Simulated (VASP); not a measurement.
# Cr (Pm-3m) in VASP: notebook

The runs below take Cr through single point, with RPBE.

Program: VASP 6.6.1. These are calculated values, not measurements. Logs are shortened: lines on timing, memory, paths and dates and some standing lists are left out, and cuts for length are marked.

## Step 1: The cell of the first run

Symmetry: Pm-3m, No. 221, cubic system. The conventional cell has a = 2.358 Å, b = 2.358 Å, c = 2.358 Å, α = 90.00°, β = 90.00°, γ = 90.00°. Cr (site symmetry m-3m) has 6 Cr at 2.36 Å within 3.1 Å.

## Step 2: Single point, RPBE

INCAR

```
SYSTEM = Cr
PREC = Accurate ; ENCUT = 520
EDIFF = 1E-6 ; ISMEAR = -1
SIGMA = 0.1 ; LREAL = .False.
LASPH = .True. ; NELM = 100
ALGO = Normal ; ISIF = 2
LWAVE = .False. ; LCHARG = .True.
GGA = RP ; LELF = .True.
LVHAR = .True. ; NBANDS = 12
```

KPOINTS

```
Automatic mesh
0
Gamma
  15 15 15
  0 0 0
```

POSCAR

```
Cr
1.0
    2.3575839339      0.0000000000      0.0000000000
    0.0000000000      2.3575839339      0.0000000000
    0.0000000000      0.0000000000      2.3575839339
Cr
1
Direct
    0.0000000000      0.0000000000      0.0000000000
```

Potentials or basis: VASP PAW PBE potentials, release 64 (Cr_pv).

Launch:

```sh
cat potpaw_PBE.64/Cr_pv/POTCAR > POTCAR
mpirun -np 1 vasp_std > vasp.out
```

OUTCAR:

```text
SYSTEM = Cr
   PREC = Accurate
   ENCUT = 520
   EDIFF = 1E-6
   ISMEAR = -1
   LREAL = .False.
   LASPH = .True.
   NELM = 100
   ISIF = 2
   GGA = RP

 ion  position               nearest neighbor table
   1  0.000  0.000  0.000-

  LATTYP: Found a simple cubic cell.
 ALAT       =     2.3575839339

  Lattice vectors:

 A1 = (   2.3575839339,   0.0000000000,   0.0000000000)
 A2 = (   0.0000000000,   2.3575839339,   0.0000000000)
 A3 = (   0.0000000000,   0.0000000000,   2.3575839339)

Analysis of symmetry for initial positions (statically):
=====================================================================
 Subroutine PRICEL returns:
 Original cell was already a primitive cell.

 Routine SETGRP: Setting up the symmetry group for a
 simple cubic supercell.

 Subroutine GETGRP returns: Found 48 space group operations
 (whereof 48 operations were pure point group operations)
 out of a pool of 48 trial point group operations.

The static configuration has the point symmetry O_h .

Analysis of symmetry for dynamics (positions and initial velocities):
=====================================================================
 Subroutine PRICEL returns:
 Original cell was already a primitive cell.

 Routine SETGRP: Setting up the symmetry group for a
 simple cubic supercell.

 Subroutine GETGRP returns: Found 48 space group operations
 (whereof 48 operations were pure point group operations)
 out of a pool of 48 trial point group operations.

The dynamic configuration has the point symmetry O_h .

 Subroutine INISYM returns: Found 48 space group operations
 (whereof 48 operations are pure point group operations),
 and found     1 'primitive' translations

----------------------------------------------------------------------------------------

                                     Primitive cell

  volume of cell :      13.1039

  direct lattice vectors                    reciprocal lattice vectors
     2.357583934  0.000000000  0.000000000     0.424163053  0.000000000  0.000000000
     0.000000000  2.357583934  0.000000000     0.000000000  0.424163053  0.000000000
     0.000000000  0.000000000  2.357583934     0.000000000  0.000000000  0.424163053

  length of vectors
     2.357583934  2.357583934  2.357583934     0.424163053  0.424163053  0.424163053

  position of ions in fractional coordinates (direct lattice)
     0.000000000  0.000000000  0.000000000

  ion indices of the primitive-cell ions
   primitive index   ion index
                 1           1

----------------------------------------------------------------------------------------

 KPOINTS: Automatic mesh

Automatic generation of k-mesh.
 Grid dimensions read from file:
 generate k-points for:   15   15   15

 Generating k-lattice:

  Cartesian coordinates                     Fractional coordinates (reciprocal lattice)
     0.028277537  0.000000000  0.000000000     0.066666667  0.000000000  0.000000000
     0.000000000  0.028277537  0.000000000     0.000000000  0.066666667  0.000000000
     0.000000000  0.000000000  0.028277537     0.000000000  0.000000000  0.066666667

  Length of vectors
     0.028277537  0.028277537  0.028277537

  Shift w.r.t. Gamma in fractional coordinates (k-lattice)
     0.000000000  0.000000000  0.000000000

 Subroutine IBZKPT returns following result:
 ===========================================

 Found    120 irreducible k-points:

 Following reciprocal coordinates:
            Coordinates               Weight
  0.000000  0.000000  0.000000      1.000000
  0.066667  0.000000  0.000000      6.000000
  0.133333  0.000000  0.000000      6.000000
  0.200000  0.000000  0.000000      6.000000
  0.266667  0.000000  0.000000      6.000000
  0.333333  0.000000  0.000000      6.000000
[... 16 lines left out ...]
  0.266667  0.200000  0.000000     24.000000
  0.333333  0.200000  0.000000     24.000000
 [... further k-points ...]
   k-points           NKPTS =    120   k-points in BZ     NKDIM =    120   number of bands    NBANDS=     12
   number of dos      NEDOS =    301   number of ions     NIONS =      1
   total plane-waves  NPLWV =   5832
   dimension x,y,z NGX =    18 NGY =   18 NGZ =   18
   dimension x,y,z NGXF=    36 NGYF=   36 NGZF=   36
   ions per type =               1
   NGX,Y,Z   is equivalent  to a cutoff of  12.69, 12.69, 12.69 a.u.
   NGXF,Y,Z  is equivalent  to a cutoff of  25.39, 25.39, 25.39 a.u.
 SYSTEM =  Cr
   PREC   = accura    normal or accurate (medium, high low for compatibility)
   ISTART =      0    job   : 0-new  1-cont  2-samecut
   ICHARG =      2    charge: 1-file 2-atom 10-const
   ISPIN  =      1    spin polarized calculation?
   LNONCOLLINEAR =      F non collinear calculations
   LSORBIT =      F    spin-orbit coupling
   LASPH  =      T    aspherical Exc in radial PAW
   ENCUT  =  520.0 eV  38.22 Ry    6.18 a.u.   4.38  4.38  4.38*2*pi/ulx,y,z
   NELM   =    100;   NELMIN=  2; NELMDL= -5     # of ELM steps
   EDIFF  = 0.1E-05   stopping-criterion for ELM
   LREAL  =      F    real-space projection
   EDIFFG = 0.1E-04   stopping-criterion for IOM
   NSW    =      0    number of steps for IOM
   IBRION =     -1    ionic relax: 0-MD 1-quasi-New 2-CG
   NFREE  =      0    steps in history (QN), initial steepest desc. (CG)
   ISIF   =      2    stress and relaxation
   ISYM   =      2    0-nonsym 1-usesym 2-fastsym
   POTIM  = 0.5000    time-step for ionic-motion
   TEBEG  =    0.0;   TEEND  =   0.0 temperature during run
   PSTRESS=    0.0 pullay stress
   NELECT =      12.0000    total number of electrons
   NUPDOWN=      -1.0000    fix difference up-down
   EMIN   =  10.00;   EMAX   =-10.00  energy-range for DOS
   EFERMI =   0.00;   METHOD = LEGACY
   ISMEAR =    -1;   SIGMA  =   0.10  broadening in eV -4-tet -1-fermi 0-gaus
   EFERMI_NEDOS =   21; number of points for ismear=-14 and -15
   IALGO  =     38    algorithm
   IMIX   =      4    mixing-type and parameters
     AMIX     =   0.40;   BMIX     =  1.00
     AMIX_MAG =   1.60;   BMIX_MAG =  1.00
  volume/ion in A,a.u.               =      13.10        88.43
  Fermi-wavevector in a.u.,A,eV,Ry     =   1.589772  3.004233 34.387010  2.527374
  Thomas-Fermi vector in A             =   2.688570
   LORBIT       =      0    0 simple, 1 ext, 2 COOP (PROOUT), +10 PAW based schemes
   GGA     = RP    functional components
   LHFCALC =     F    Hartree Fock is set to
   AEXX    =    0.0000 exact exchange contribution
   IVDW    =     0    specifies the selected vdW correction
   LEPSILON=     F    determine dielectric tensor
   LRPA    =     F    only Hartree local field effects (RPA)
 non-spin polarized calculation
  energy-cutoff  :      520.00
  volume of cell :       13.10
 maximum number of plane-waves:       365
 NGX is ok and might be reduce to    18
   NGX =  9   NGY =  9   NGZ =  9

 number of electron      12.0000017 magnetization

 Free energy of the ion-electron system (eV)
  ---------------------------------------------------
  ext. energy  EPLUGINS =         0.00000000
  ---------------------------------------------------
  free energy    TOTEN  =        -7.99795260 eV

  energy without entropy =       -7.94678817  energy(sigma->0) =       -7.97237038

 E-fermi :   9.4618     XC(G=0): -12.7127

 val. band max:        9.4571788097   @ k =   0.4667   0.2667   0.0667
 cond. band min:       9.4625184131   @ k =   0.3333   0.2000   0.2000
 fundamental gap:      0.0053396034
 Fermi energy:         9.4617701968

 k-point     1 :       0.0000    0.0000    0.0000
  band No.  band energies     occupation
      1     -33.1495      2.00000
      2     -33.1494      2.00000
      3     -33.1494      2.00000
      4       2.2018      2.00000
      5       6.3927      2.00000
      6       6.3927      2.00000
      7      11.8723      0.00000
      8      11.8723      0.00000
      9      11.8723      0.00000
     10      17.0394      0.00000
     11      28.8013      0.00000
     12      28.8013      0.00000

 k-point     2 :       0.0667    0.0000    0.0000
  band No.  band energies     occupation
      1     -33.1924      2.00000
      2     -33.1458      2.00000
      3     -33.1458      2.00000
      4       2.3411      2.00000
      5       6.4225      2.00000
      6       6.4913      2.00000
      7      11.7780      0.00000
      8      11.7781      0.00000
      9      11.8795      0.00000
     10      17.0393      0.00000
     11      27.5003      0.00000
     12      29.0122      0.00000

 k-point     3 :       0.1333    0.0000    0.0000
  band No.  band energies     occupation
      1     -33.3129      2.00000
      2     -33.1355      2.00000
      3     -33.1355      2.00000
      4       2.7445      2.00000
      5       6.5076      2.00000
      6       6.7762      2.00000
      7      11.5196      0.00000
      8      11.5196      0.00000
      9      11.9000      0.00000
     10      17.0390      0.00000
     11      25.1544      0.00000
     12      29.6219      0.00000

 k-point     4 :       0.2000    0.0000    0.0000
  band No.  band energies     occupation
      1     -33.4882      2.00000
      2     -33.1203      2.00000
      3     -33.1203      2.00000
      4       3.3711      2.00000
      5       6.6357      2.00000
      6       7.2124      2.00000
      7      11.1578      0.00000
      8      11.1578      0.00000
      9      11.9302      0.00000
     10      17.0382      0.00000
     11      22.7693      0.00000
     12      30.5724      0.00000

 k-point     5 :       0.2667    0.0000    0.0000
  band No.  band energies     occupation
      1     -33.6863      2.00000
      2     -33.1028      2.00000
      3     -33.1028      2.00000
      4       4.1577      2.00000
      5       6.7868      2.00000
      6       7.7326      2.00000
      7      10.7666      0.00000
      8      10.7666      0.00000
      9      11.9652      0.00000
     10      17.0364      0.00000
     11      20.5912      0.00000
     12      31.7447      0.00000

 k-point     6 :       0.3333    0.0000    0.0000
  band No.  band energies     occupation
      1     -33.8726      2.00000
      2     -33.0860      2.00000
      3     -33.0860      2.00000
      4       5.0173      2.00000
      5       6.9358      2.00000
      6       8.2326      1.99999
      7      10.4131      0.00015
      8      10.4131      0.00015
      9      11.9987      0.00000
     10      17.0313      0.00000
     11      18.7517      0.00000
     12      31.0944      0.00000

 k-point     7 :       0.4000    0.0000    0.0000
  band No.  band energies     occupation
      1     -34.0161      2.00000
      2     -33.0728      2.00000
      3     -33.0728      2.00000
      4       5.8192      2.00000
      5       7.0553      2.00000
      6       8.5898      1.99967
      7      10.1491      0.00207
      8      10.1491      0.00207
      9      12.0251      0.00000
     10      16.9946      0.00000
     11      17.4143      0.00000
     12      30.5926      0.00000

 k-point     8 :       0.4667    0.0000    0.0000
  band No.  band energies     occupation
      1     -34.0939      2.00000
      2     -33.0656      2.00000
      3     -33.0656      2.00000
      4       6.3473      2.00000
      5       7.1220      2.00000
      6       8.7399      1.99853
      7      10.0088      0.00838
      8      10.0088      0.00838
      9      12.0396      0.00000
     10      16.5831      0.00000
     11      17.0798      0.00000
     12      30.3193      0.00000
[... 166 lines left out ...]
 k-point    20 :       0.4000    0.1333    0.0000
  band No.  band energies     occupation
      1     -33.9941      2.00000
      2     -33.2274      2.00000
      3     -33.0596      2.00000
      4       6.1580      2.00000
      5       7.3524      2.00000
      6       8.0906      2.00000
      7      10.2111      0.00111
      8      10.8433      0.00000
      9      11.7224      0.00000
     10      17.0125      0.00000
     11      17.5855      0.00000
     12      28.6916      0.00000

 k-point    21 :       0.4667    0.1333    0.0000
  band No.  band energies     occupation
      1     -34.0712      2.00000
      2     -33.2194      2.00000
      3     -33.0524      2.00000
      4       6.7457      2.00000
      5       7.4757      2.00000
      6       7.7548      2.00000
      7      10.0737      0.00439
      8      11.2289      0.00000
      9      11.7403      0.00000
     10      16.5987      0.00000
     11      17.0779      0.00000
     12      29.0698      0.00000

 k-point    22 :       0.2000    0.2000    0.0000
  band No.  band energies     occupation
      1     -33.4666      2.00000
      2     -33.4379      2.00000
      3     -33.0917      2.00000
      4       4.4003      2.00000
      5       7.1043      2.00000
      6       7.8195      2.00000
      7      10.4864      0.00007
      8      11.1627      0.00000
      9      11.3414      0.00000
     10      17.0382      0.00000
     11      23.2223      0.00000
     12      24.6999      0.00000

 k-point    23 :       0.2667    0.2000    0.0000
  band No.  band energies     occupation
      1     -33.6474      2.00000
      2     -33.4295      2.00000
      3     -33.0745      2.00000
      4       5.0393      2.00000
      5       7.2477      2.00000
      6       8.2816      1.99999
      7      10.3247      0.00036
      8      10.8591      0.00000
      9      11.3265      0.00000
     10      17.0377      0.00000
     11      21.4068      0.00000
     12      25.0472      0.00000

 k-point    24 :       0.3333    0.2000    0.0000
  band No.  band energies     occupation
      1     -33.8295      2.00000
      2     -33.4094      2.00000
      3     -33.0580      2.00000
      4       5.6931      2.00000
      5       7.3298      2.00000
      6       8.5137      1.99985
      7      10.5297      0.00005
      8      10.6291      0.00002
      9      11.3695      0.00000
     10      17.0356      0.00000
     11      19.4395      0.00000
     12      25.8807      0.00000

 [... further k-points ...]
[... 5 lines left out ...]
  --------------------------------------------------------------------------------------
  -------------------------------------------------------------------------------------
  Total        0.0436160      0.0436160      0.0436160      0.0000000      0.0000000     -0.0000000
  in kB        5.3327947      5.3327947      5.3327947      0.0000000      0.0000000     -0.0000000
  external PRESSURE =       5.3327947 kB  Pullay stress =       0.0000000 kB

 VOLUME and BASIS-vectors are now :
 -----------------------------------------------------------------------------
  energy-cutoff  :      520.00
  volume of cell :       13.10
      direct lattice vectors                 reciprocal lattice vectors
     2.357583934  0.000000000  0.000000000     0.424163053  0.000000000  0.000000000
     0.000000000  2.357583934  0.000000000     0.000000000  0.424163053  0.000000000
     0.000000000  0.000000000  2.357583934     0.000000000  0.000000000  0.424163053

 POSITION                                       TOTAL-FORCE (eV/Angst)
 -----------------------------------------------------------------------------------
      0.00000      0.00000      0.00000         0.000000      0.000000      0.000000
 -----------------------------------------------------------------------------------
    total drift:                               -0.000000      0.000000      0.000000

  FREE ENERGIE OF THE ION-ELECTRON SYSTEM (eV)
  ---------------------------------------------------
  free  energy   TOTEN  =        -7.9979525956 eV

  energy  without entropy=       -7.9467881696  energy(sigma->0) =       -7.97237038
```

Run time: 9.8 s. Hardware: 1 thread of Intel Xeon 6975P-C (Granite Rapids), shared host; peak memory 0.13 GiB.

What came out:

```yaml
Free_energy: -7.9980 eV
Pressure: 0.5 GPa
Band_gap_on_the_k_mesh: zero (band 6 reaches 10.47 eV, above the bottom of band 7 at 8.80 eV)
```

Caveat: the PAW data sets were made with another functional, which shifts forces and pressure a little; the run has no spin polarisation. Spin polarisation is off, so any magnetic state and its effect on volume and gap are missing.

## Step 3: Single point, RPBE (volume scaled by 1.04)

INCAR

```
PREC = Accurate
ENCUT = 520
EDIFF = 1E-7
ISMEAR = -1
SIGMA = 0.1
LREAL = F
LASPH = T
NELM = 100
ALGO = Normal
ISIF = 2
LWAVE = F
LCHARG = F
GGA = RP
NBANDS = 12
```

KPOINTS

```
regular mesh
0
Gamma
  15 15 15
```

POSCAR

```
Cr
1.0
    2.3886083330      0.0000000000      0.0000000000
    0.0000000000      2.3886083330      0.0000000000
    0.0000000000      0.0000000000      2.3886083330
Cr
1
Direct
    0.0000000000      0.0000000000      0.0000000000
```

Potentials or basis: VASP PAW PBE potentials, release 64 (Cr_pv).

Launch:

```sh
cat potpaw_PBE.64/Cr_pv/POTCAR > POTCAR
mpirun -np 1 vasp_std > vasp.out
```

Run time: 9.9 s. Hardware: 1 thread of Intel Xeon 6975P-C (Granite Rapids), shared host; peak memory 0.13 GiB.

The run converged. Its results:

| Quantity | Value |
| --- | --- |
| Free energy | -7.9890 eV |
| Pressure | -5.9 GPa |
| Band gap on the k mesh | zero (band 6 reaches 9.93 eV, above the bottom of band 7 at 8.35 eV) |

Levels at points of the mesh, in eV from the Fermi level:
```csv
k point,band 2,band 3,band 4,band 5,band 6,band 7,band 8,band 9,band 10,band 11
"(0.00, 0.00, 0.00)",-42.66,-42.66,-7.11,-2.92,-2.92,2.29,2.29,2.29,7.55,18.86
```

Caveat: the PAW data sets were made with another functional, which shifts forces and pressure a little; the run has no spin polarisation. Spin polarisation is off, so any magnetic state and its effect on volume and gap are missing.

[end of part 1 of 2]
